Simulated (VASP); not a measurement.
**Cr: relaxation of shape and atoms at fixed volume with r2SCAN**

Cr:

```
Cr
1.0
     2.36064    0.00000    0.00000
    -1.18032    2.04437    0.00000
     0.00000    0.00000    4.26028
Cr
2
Direct
  0.33333 0.66667 0.25000
  0.66667 0.33333 0.75000
```

This cell differs from its parent crystal: volume scaled by 0.88.

| Quantity | Value |
| --- | --- |
| Program | VASP 6.6.1 |
| Task | relaxation of shape and atoms at fixed volume |
| Functional | r2SCAN |
| Potentials or basis | VASP PAW PBE potentials, release 64 (Cr_pv) |
| Cutoff | 600 eV |
| k mesh | 18 × 18 × 10 |
| Occupations | gaussian, width 0.1 eV |
| Spin | no spin polarisation |
| Dipole correction | no |
| Further INCAR settings | ALGO = Normal; EDIFF = 1e-06; IBRION = 2; EDIFFG = -0.01; NSW = 50; ISIF = 4 |

* Energy gained by relaxing: 0.1 meV/atom
* Ionic steps: 3
* Pressure after relaxing: 42.9 GPa
* Band gap on the k mesh: zero (band 12 reaches 13.82 eV, above the bottom of band 13 at 12.07 eV)

The path:
| step | energy change (eV) | largest force (eV/Å) | pressure (GPa) | volume (Å³) |
| --- | --- | --- | --- | --- |
| 1 | 0.0000 | 0.0000 | 42.97 | 20.56 |
| 2 | -0.0002 | 0.0000 | 42.79 | 20.56 |
| 3 | -0.0003 | 0.0000 | 42.86 | 20.56 |

Final structure:
```yaml
crystal:
  lattice:
    - [2.36338, 0.00000, 0.00000]
    - [-1.18169, 2.04674, 0.00000]
    - [0.00000, 0.00000, 4.25042]
  atoms:
    - { symbol: Cr, position: [0.33333, 0.66667, 0.25000] }
    - { symbol: Cr, position: [0.66667, 0.33333, 0.75000] }
```

Levels at points of the mesh, in eV from the Fermi level:
| k point | band 8 | band 9 | band 10 | band 11 | band 12 | band 13 | band 14 | band 15 | band 16 |
| --- | --- | --- | --- | --- | --- | --- | --- | --- | --- |
| (0.00, 0.00, 0.00) | -4.98 | -1.74 | -0.52 | -0.52 | -0.37 | -0.10 | -0.10 | 1.46 | 1.46 |
| (0.50, 0.00, 0.00) | -4.36 | -4.28 | -1.20 | -0.70 | -0.47 | -0.11 | 2.98 | 3.54 | 3.69 |
| (0.00, 0.00, 0.50) | -6.39 | -2.20 | -2.20 | -0.47 | -0.47 | -0.47 | -0.47 | 2.35 | 2.35 |
| (0.50, 0.00, 0.50) | -4.94 | -3.24 | -3.24 | 1.26 | 1.26 | 1.54 | 1.54 | 3.62 | 3.62 |

Run time: 13 min on 1 thread of Oxide Virtual Turin-like Processor (shared host), peak memory 0.17 GiB.

Caveat: the cell differs from its parent crystal (volume scaled by 0.88); the PAW data sets were made with another functional, which shifts forces and pressure a little; the run has no spin polarisation. Spin polarisation is off, so any magnetic state and its effect on volume and gap are missing.
